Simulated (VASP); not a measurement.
Here is a VASP 6.6.1 calculation.

File POSCAR:

```
GaS5
1.0
   -3.5806132549      3.5806132549      2.3884313181
    3.5806132549     -3.5806132549      2.3884313181
    3.5806132549      3.5806132549     -2.3884313181
Ga S
1 5
Direct
    0.0000000000      0.0000000000      0.0000000000
    0.7553183662      0.7553183662      0.5106367325
    0.2446816338      0.7553183662      0.0000000000
    0.7553183662      0.2446816338      0.0000000000
    0.2446816338      0.2446816338      0.4893632675
    0.5000000000      0.5000000000      0.0000000000
```

Contents of INCAR.step1:

```
  ALGO = Normal
  EDIFF = 1E-5
  ENCUT = 550
  GGA = PE
  GGA_COMPAT = F
  ISMEAR = 0
  LASPH = T
  LCHARG = F
  LREAL = F
  LWAVE = T
  NBANDS = 30
  NELM = 120
  PREC = Accurate
  SIGMA = 0.1
```

INCAR.step2

```
  ALGO = Normal
  EDIFF = 1E-6
  ENCUT = 550
  GGA_COMPAT = F
  ISIF = 2
  ISMEAR = 0
  ISTART = 1
  LASPH = T
  LCHARG = T
  LELF = T
  LMIXTAU = T
  LREAL = F
  LVHAR = T
  LWAVE = F
  METAGGA = R2SCAN
  NBANDS = 30
  NELM = 120
  PREC = Accurate
  SIGMA = 0.1
```

File KPOINTS:

```
k-points
0
Gamma
  8 8 8
```

Potentials or basis: VASP PAW PBE potentials, release 64 (Ga_d, S).

Launch:

```sh
$ cat potpaw_PBE.64/Ga_d/POTCAR potpaw_PBE.64/S/POTCAR > POTCAR
$ cp INCAR.step1 INCAR
$ mpirun -np 1 vasp_std > vasp.out
$ cp INCAR.step2 INCAR
$ mpirun -np 1 vasp_std > vasp.out
```

Q: What does it give for the band gap on the k mesh?

A: Zero (an odd number of electrons rules out a gap without spin polarisation).

Q: What does it give for the largest force?

A: 0.139 eV/Å.

Q: What does it give for the pressure?

A: -1.8 GPa.

Stress tensor (GPa, compression positive):
```
-1.79  0.00  0.00
 0.00 -1.79  0.00
 0.00  0.00 -1.95
```

Caveat: the PAW data sets were made with another functional, which shifts forces and pressure a little; an odd number of electrons without spin polarisation forces a metal; a magnetic or distorted state may lie lower.

The r2SCAN single point behind this (6 atoms in its input) needed 28 min on one MPI rank of virtual AMD Turin. The host was shared with other jobs.
